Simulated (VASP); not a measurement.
# LaHf7O15 (a cell with a defect): single point with PBE

System: LaHf7O15 (a cell with a defect).

```
CELL_PARAMETERS angstrom
-0.89291 5.21249 5.27760
4.26871 0.00000 5.27256
5.16162 5.21249 -0.00503
ATOMIC_POSITIONS crystal
Hf 0.44176 0.26462 0.00320
Hf 0.95817 0.77752 0.51789
Hf 0.01384 0.77662 0.96029
Hf 0.50674 0.29218 0.42366
Hf 0.06099 0.23298 0.48851
Hf 0.56996 0.73026 0.96463
Hf 0.98478 0.22602 0.06005
La 0.48548 0.72600 0.52653
O 0.11559 0.87049 0.61869
O 0.64969 0.32706 0.08359
O 0.10176 0.41270 0.15281
O 0.71853 0.67153 0.66143
O 0.34429 0.65581 0.91425
O 0.85375 0.16748 0.40593
O 0.38123 0.12270 0.35042
O 0.92151 0.58289 0.87976
O 0.29641 0.01376 0.06655
O 0.04049 0.14880 0.79828
O 0.58497 0.58731 0.26481
O 0.18437 0.49140 0.45072
O 0.69664 0.97485 0.93423
O 0.44107 0.34840 0.69683
O 0.92891 0.88017 0.21711
```

```json
{
 "Program": "VASP 6.6.1",
 "Task": "single point",
 "Functional": "PBE",
 "Potentials or basis": "VASP PAW PBE potentials, release 64 (Hf_pv, La, O)",
 "Cutoff": "520 eV",
 "k mesh": "1 × 1 × 1",
 "Occupations": "fermi-dirac, width 0.01 eV",
 "Spin": "collinear spin",
 "Starting moments": "[0.01, 0.0, 0.0, 0.07, 0.03, 0.01, 0.0, 0.03, 0.0, 0.0, 0.0, 0.01, 0.0, 0.01, 0.02, 0.0, 0.0, 0.0, 0.01, 0.0, 0.0, 0.0, 0.01] μB",
 "Fixed moment": "1 μB",
 "Dipole correction": "no",
 "Further INCAR settings": "ALGO = Normal; EDIFF = 1e-06; NBANDS = 106"
}
```

```yaml
Pressure: 5.6 GPa
Largest_force: 0.170 eV/Å
Net_moment: 1.00 μB per cell
Site_moments: Hf +0.01, +0.00, +0.19, +0.10, +0.04 (each value once); La +0.05; O +0.00, +0.01, -0.00 (each value once) μB
Valence_electrons_inside_the_program's_atomic_spheres: Hf 8.35, 8.61, 8.37, 8.45, 8.38, 8.33, 8.34; La 8.92; O 5.15, 5.08, 5.09, 5.12, 5.07, 5.13, 5.11, 5.05, 5.14, 5.10 (each value once)
```

Forces in eV/Å, atoms in the order of the input:
```
Hf   0.041  0.025 -0.039
Hf  -0.042  0.055 -0.013
Hf  -0.015 -0.034  0.011
Hf   0.015 -0.122  0.062
Hf  -0.118  0.119  0.030
Hf   0.001  0.098  0.000
Hf   0.002 -0.037 -0.024
La   0.026 -0.034 -0.011
O    0.060 -0.088 -0.034
O    0.028  0.012 -0.015
O   -0.046  0.004 -0.007
O    0.063  0.042  0.096
O    0.022  0.021 -0.067
O   -0.058 -0.005  0.007
O    0.099 -0.041  0.064
O    0.049  0.024  0.003
O   -0.009 -0.048  0.055
O   -0.004 -0.003 -0.007
O   -0.070 -0.075 -0.078
O    0.045  0.001 -0.014
O    0.000  0.024 -0.057
O   -0.047  0.028 -0.010
O   -0.040  0.034  0.049
```

Stress tensor (GPa, compression positive):
```
 4.21 -0.96  3.52
-0.96 10.30  0.23
 3.52  0.23  2.42
```

It took 2.8 min on 1 thread of Intel(R) Xeon(R) Processor (Emerald Rapids), with other jobs on the host, peak memory 0.52 GiB.

Caveat: the k points lie up to 1.11 Å⁻¹ apart, too coarse for converged energies, forces and pressures; the total moment is fixed, so each spin has its own Fermi level and the state may be an excited one.
